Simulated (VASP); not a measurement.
# YB (Pm-3m) in VASP: single point with PBE

Aim: the single point of YB with PBE.

Program: VASP 6.6.1. These are calculated values, not measurements. Logs are shortened: lines on timing, memory, paths and dates and some standing lists are left out, and cuts for length are marked.

## (1) The cell of the first run

It takes space group Pm-3m (No. 221, cubic). The conventional cell has a = 3.216 Å, b = 3.216 Å, c = 3.216 Å, α = 90.00°, β = 90.00°, γ = 90.00°. Within 3.7 Å of Y (site symmetry m-3m) lie 8 B at 2.79 Å and 6 Y at 3.22 Å. Within 3.7 Å of B (site symmetry m-3m) lie 8 Y at 2.79 Å and 6 B at 3.22 Å.

## (2) Single point, PBE

File INCAR:

```
PREC     = Accurate       # precision mode
ENCUT    = 500            # plane-wave cutoff, eV
EDIFF    = 1E-6           # SCF threshold, eV
ISMEAR   = 0              # smearing method
SIGMA    = 0.1            # smearing width, eV
LREAL    = False          # projectors in reciprocal space
LASPH    = True           # aspherical terms in the spheres
NELM     = 120            # most SCF steps
ALGO     = Normal         # electronic algorithm
ISIF     = 2              # what is computed and relaxed
LWAVE    = False          # write WAVECAR
LCHARG   = False          # write CHGCAR
GGA      = PE             # functional
NBANDS   = 14             # bands
GGA_COMPAT= False
```

File KPOINTS:

```
regular mesh
0
Gamma
  6 6 6
```

File POSCAR:

```
YB
1.0
    3.2162447334      0.0000000000      0.0000000000
    0.0000000000      3.2162447334      0.0000000000
    0.0000000000      0.0000000000      3.2162447334
Y B
1 1
Direct
    0.5000000000      0.5000000000      0.5000000000
    0.0000000000      0.0000000000      0.0000000000
```

Potentials or basis: VASP PAW PBE potentials, release 64 (Y_sv, B).

The run is started by

```console
> cat potpaw_PBE.64/Y_sv/POTCAR potpaw_PBE.64/B/POTCAR > POTCAR
> mpirun -np 1 vasp_std > vasp.out
```

OUTCAR:

```text
PREC = Accurate
   ENCUT = 500
   EDIFF = 1E-6
   ISMEAR = 0
   LREAL = False
   LASPH = True
   NELM = 120
   ISIF = 2
   GGA = PE

 ion  position               nearest neighbor table
   1  0.500  0.500  0.500-   2 2.79   2 2.79   2 2.79   2 2.79   2 2.79   2 2.79   2 2.79   2 2.79

   2  0.000  0.000  0.000-   1 2.79   1 2.79   1 2.79   1 2.79   1 2.79   1 2.79   1 2.79   1 2.79

  LATTYP: Found a simple cubic cell.
 ALAT       =     3.2162447334

  Lattice vectors:

 A1 = (   3.2162447334,   0.0000000000,   0.0000000000)
 A2 = (   0.0000000000,   3.2162447334,   0.0000000000)
 A3 = (   0.0000000000,   0.0000000000,   3.2162447334)

Analysis of symmetry for initial positions (statically):
=====================================================================
 Subroutine PRICEL returns:
 Original cell was already a primitive cell.

 Routine SETGRP: Setting up the symmetry group for a
 simple cubic supercell.

 Subroutine GETGRP returns: Found 48 space group operations
 (whereof 48 operations were pure point group operations)
 out of a pool of 48 trial point group operations.

The static configuration has the point symmetry O_h .

Analysis of symmetry for dynamics (positions and initial velocities):
=====================================================================
 Subroutine PRICEL returns:
 Original cell was already a primitive cell.

 Routine SETGRP: Setting up the symmetry group for a
 simple cubic supercell.

 Subroutine GETGRP returns: Found 48 space group operations
 (whereof 48 operations were pure point group operations)
 out of a pool of 48 trial point group operations.

The dynamic configuration has the point symmetry O_h .

 Subroutine INISYM returns: Found 48 space group operations
 (whereof 48 operations are pure point group operations),
 and found     1 'primitive' translations

----------------------------------------------------------------------------------------

                                     Primitive cell

  volume of cell :      33.2696

  direct lattice vectors                    reciprocal lattice vectors
     3.216244733  0.000000000  0.000000000     0.310921613  0.000000000  0.000000000
     0.000000000  3.216244733  0.000000000     0.000000000  0.310921613  0.000000000
     0.000000000  0.000000000  3.216244733     0.000000000  0.000000000  0.310921613

  length of vectors
     3.216244733  3.216244733  3.216244733     0.310921613  0.310921613  0.310921613

  position of ions in fractional coordinates (direct lattice)
     0.500000000  0.500000000  0.500000000
     0.000000000  0.000000000  0.000000000

  ion indices of the primitive-cell ions
   primitive index   ion index
                 1           1
                 2           2

----------------------------------------------------------------------------------------

 KPOINTS: regular mesh

Automatic generation of k-mesh.
 Grid dimensions read from file:
 generate k-points for:    6    6    6

 Generating k-lattice:

  Cartesian coordinates                     Fractional coordinates (reciprocal lattice)
     0.051820269  0.000000000  0.000000000     0.166666667  0.000000000  0.000000000
     0.000000000  0.051820269  0.000000000     0.000000000  0.166666667  0.000000000
     0.000000000  0.000000000  0.051820269     0.000000000  0.000000000  0.166666667

  Length of vectors
     0.051820269  0.051820269  0.051820269

  Shift w.r.t. Gamma in fractional coordinates (k-lattice)
     0.000000000  0.000000000  0.000000000

 Subroutine IBZKPT returns following result:
 ===========================================

 Found     20 irreducible k-points:

 Following reciprocal coordinates:
            Coordinates               Weight
  0.000000  0.000000  0.000000      1.000000
  0.166667  0.000000  0.000000      6.000000
  0.333333  0.000000  0.000000      6.000000
  0.500000  0.000000  0.000000      3.000000
  0.166667  0.166667  0.000000     12.000000
  0.333333  0.166667  0.000000     24.000000
[... 12 lines left out ...]
  0.500000  0.500000  0.333333      6.000000
  0.500000  0.500000  0.500000      1.000000
   k-points           NKPTS =     20   k-points in BZ     NKDIM =     20   number of bands    NBANDS=     14
   number of dos      NEDOS =    301   number of ions     NIONS =      2
   total plane-waves  NPLWV =  13824
   dimension x,y,z NGX =    24 NGY =   24 NGZ =   24
   dimension x,y,z NGXF=    48 NGYF=   48 NGZF=   48
   ions per type =               1   1
   NGX,Y,Z   is equivalent  to a cutoff of  12.41, 12.41, 12.41 a.u.
   NGXF,Y,Z  is equivalent  to a cutoff of  24.81, 24.81, 24.81 a.u.
 SYSTEM =  unknown system
   PREC   = accura    normal or accurate (medium, high low for compatibility)
   ISTART =      0    job   : 0-new  1-cont  2-samecut
   ICHARG =      2    charge: 1-file 2-atom 10-const
   ISPIN  =      1    spin polarized calculation?
   LNONCOLLINEAR =      F non collinear calculations
   LSORBIT =      F    spin-orbit coupling
   LASPH  =      T    aspherical Exc in radial PAW
   ENCUT  =  500.0 eV  36.75 Ry    6.06 a.u.   5.86  5.86  5.86*2*pi/ulx,y,z
   NELM   =    120;   NELMIN=  2; NELMDL= -5     # of ELM steps
   EDIFF  = 0.1E-05   stopping-criterion for ELM
   LREAL  =      F    real-space projection
   EDIFFG = 0.1E-04   stopping-criterion for IOM
   NSW    =      0    number of steps for IOM
   IBRION =     -1    ionic relax: 0-MD 1-quasi-New 2-CG
   NFREE  =      0    steps in history (QN), initial steepest desc. (CG)
   ISIF   =      2    stress and relaxation
   ISYM   =      2    0-nonsym 1-usesym 2-fastsym
   POTIM  = 0.5000    time-step for ionic-motion
   TEBEG  =    0.0;   TEEND  =   0.0 temperature during run
   PSTRESS=    0.0 pullay stress
   NELECT =      14.0000    total number of electrons
   NUPDOWN=      -1.0000    fix difference up-down
   EMIN   =  10.00;   EMAX   =-10.00  energy-range for DOS
   EFERMI =   0.00;   METHOD = LEGACY
   ISMEAR =     0;   SIGMA  =   0.10  broadening in eV -4-tet -1-fermi 0-gaus
   EFERMI_NEDOS =   21; number of points for ismear=-14 and -15
   IALGO  =     38    algorithm
   IMIX   =      4    mixing-type and parameters
     AMIX     =   0.40;   BMIX     =  1.00
     AMIX_MAG =   1.60;   BMIX_MAG =  1.00
  volume/ion in A,a.u.               =      16.63       112.26
  Fermi-wavevector in a.u.,A,eV,Ry     =   1.226785  2.318287 20.476784  1.505001
  Thomas-Fermi vector in A             =   2.361773
   LORBIT       =      0    0 simple, 1 ext, 2 COOP (PROOUT), +10 PAW based schemes
   GGA     = PE    functional components
   LHFCALC =     F    Hartree Fock is set to
   AEXX    =    0.0000 exact exchange contribution
   IVDW    =     0    specifies the selected vdW correction
   LEPSILON=     F    determine dielectric tensor
   LRPA    =     F    only Hartree local field effects (RPA)
 non-spin polarized calculation
 Gauss-broadening in eV      SIGMA  =   0.10
  energy-cutoff  :      500.00
  volume of cell :       33.27
 maximum number of plane-waves:       868
 NGX is ok and might be reduce to    24

 number of electron      14.0000001 magnetization

 Free energy of the ion-electron system (eV)
  ---------------------------------------------------
  ext. energy  EPLUGINS =         0.00000000
  ---------------------------------------------------
  free energy    TOTEN  =       -12.66419848 eV

  energy without entropy =      -12.65723510  energy(sigma->0) =      -12.66071679

 E-fermi :   4.3964     XC(G=0): -10.8417

 val. band max:        4.3939268591   @ k =   0.5000   0.1667   0.0000
 cond. band min:       4.6295780716   @ k =   0.3333   0.3333   0.3333
 fundamental gap:      0.2356512125
 Fermi energy:         4.3963562182

 k-point     1 :       0.0000    0.0000    0.0000
  band No.  band energies     occupation
      1     -37.5922      2.00000
      2     -17.2428      2.00000
      3     -17.2428      2.00000
      4     -17.2428      2.00000
      5      -4.0495      2.00000
      6       4.1027      1.99997
      7       4.1027      1.99997
      8       6.8746      0.00000
      9       6.8746      0.00000
     10       6.8746      0.00000
     11      10.3084      0.00000
     12      10.3084      0.00000
     13      10.3084      0.00000
     14      13.1094      0.00000

 k-point     2 :       0.1667    0.0000    0.0000
  band No.  band energies     occupation
      1     -37.5712      2.00000
      2     -17.4794      2.00000
      3     -17.2206      2.00000
      4     -17.2206      2.00000
      5      -3.5760      2.00000
      6       3.6131      2.00000
      7       4.3192      1.72481
      8       6.2683      0.00000
      9       6.2683      0.00000
     10       7.1274      0.00000
     11      10.4115      0.00000
     12      10.9149      0.00000
     13      10.9149      0.00000
     14      13.8079      0.00000

 k-point     3 :       0.3333    0.0000    0.0000
  band No.  band energies     occupation
      1     -37.5288      2.00000
      2     -17.9224      2.00000
      3     -17.1759      2.00000
      4     -17.1759      2.00000
      5      -2.3634      2.00000
      6       1.8186      2.00000
      7       4.8266      0.00000
      8       5.3561      0.00000
      9       5.3561      0.00000
     10       9.2186      0.00000
     11      10.6306      0.00000
     12      12.0745      0.00000
     13      12.0745      0.00000
     14      13.9096      0.00000
[... 256 lines left out ...]
 k-point    19 :       0.5000    0.5000    0.3333
  band No.  band energies     occupation
      1     -37.3683      2.00000
      2     -17.8660      2.00000
      3     -17.8660      2.00000
      4     -17.6505      2.00000
      5      -0.4467      2.00000
      6       1.5639      2.00000
      7       1.5639      2.00000
      8       3.3082      2.00000
      9       8.7185      0.00000
     10      10.7289      0.00000
     11      10.7289      0.00000
     12      12.4546      0.00000
     13      13.3531      0.00000
     14      14.6975      0.00000

 k-point    20 :       0.5000    0.5000    0.5000
  band No.  band energies     occupation
      1     -37.3488      2.00000
      2     -17.8304      2.00000
      3     -17.8304      2.00000
      4     -17.8304      2.00000
      5       1.1215      2.00000
      6       1.1215      2.00000
      7       1.1215      2.00000
      8       1.1745      2.00000
      9      12.1244      0.00000
     10      12.1244      0.00000
     11      12.1244      0.00000
     12      12.5065      0.00000
     13      12.5065      0.00000
     14      13.7806      0.00000

------------------------ aborting loop because EDIFF is reached ----------------------------------------

  FORCE on cell =-STRESS in cart. coord.  units (eV):
  Direction    XX          YY          ZZ          XY          YZ          ZX
  --------------------------------------------------------------------------------------
  -------------------------------------------------------------------------------------
  Total       -0.0158560     -0.0158560     -0.0158560     -0.0000000     -0.0000000      0.0000000
  in kB       -0.7635833     -0.7635833     -0.7635833     -0.0000000     -0.0000000      0.0000000
  external PRESSURE =      -0.7635833 kB  Pullay stress =       0.0000000 kB

 VOLUME and BASIS-vectors are now :
 -----------------------------------------------------------------------------
  energy-cutoff  :      500.00
  volume of cell :       33.27
      direct lattice vectors                 reciprocal lattice vectors
     3.216244733  0.000000000  0.000000000     0.310921613  0.000000000  0.000000000
     0.000000000  3.216244733  0.000000000     0.000000000  0.310921613  0.000000000
     0.000000000  0.000000000  3.216244733     0.000000000  0.000000000  0.310921613

 POSITION                                       TOTAL-FORCE (eV/Angst)
 -----------------------------------------------------------------------------------
      1.60812      1.60812      1.60812         0.000000      0.000000      0.000000
      0.00000      0.00000      0.00000         0.000000      0.000000      0.000000
 -----------------------------------------------------------------------------------
    total drift:                                0.000000     -0.000000     -0.000000

  FREE ENERGIE OF THE ION-ELECTRON SYSTEM (eV)
  ---------------------------------------------------
  free  energy   TOTEN  =       -12.6641984799 eV

  energy  without entropy=      -12.6572350976  energy(sigma->0) =      -12.66071679
```

It took 9.9 s on 1 thread of Intel Xeon 8481C, shared host; peak memory 0.15 GiB.

What came out:

| Item | Value |
| --- | --- |
| Free energy | -12.6642 eV |
| Pressure | -0.1 GPa |
| Band gap on the k mesh | zero (bands 7 and 8 overlap by 3.80 eV) |

Levels at points of the mesh, in eV from the Fermi level:
| k point | band 4 | band 5 | band 6 | band 7 | band 8 | band 9 | band 10 | band 11 |
| --- | --- | --- | --- | --- | --- | --- | --- | --- |
| (0.00, 0.00, 0.00) | -21.64 | -8.45 | -0.29 | -0.29 | 2.48 | 2.48 | 2.48 | 5.91 |
| (0.50, 0.00, 0.00) | -21.55 | -5.58 | -4.07 | 0.58 | 0.58 | 0.74 | 6.35 | 6.91 |
| (0.50, 0.50, 0.00) | -21.47 | -6.14 | -0.97 | -0.97 | 0.49 | 3.37 | 3.58 | 3.58 |
| (0.50, 0.50, 0.50) | -22.23 | -3.27 | -3.27 | -3.27 | -3.22 | 7.73 | 7.73 | 7.73 |

The gap in the log of VASP goes by the Fermi energy; the results here count the filled bands.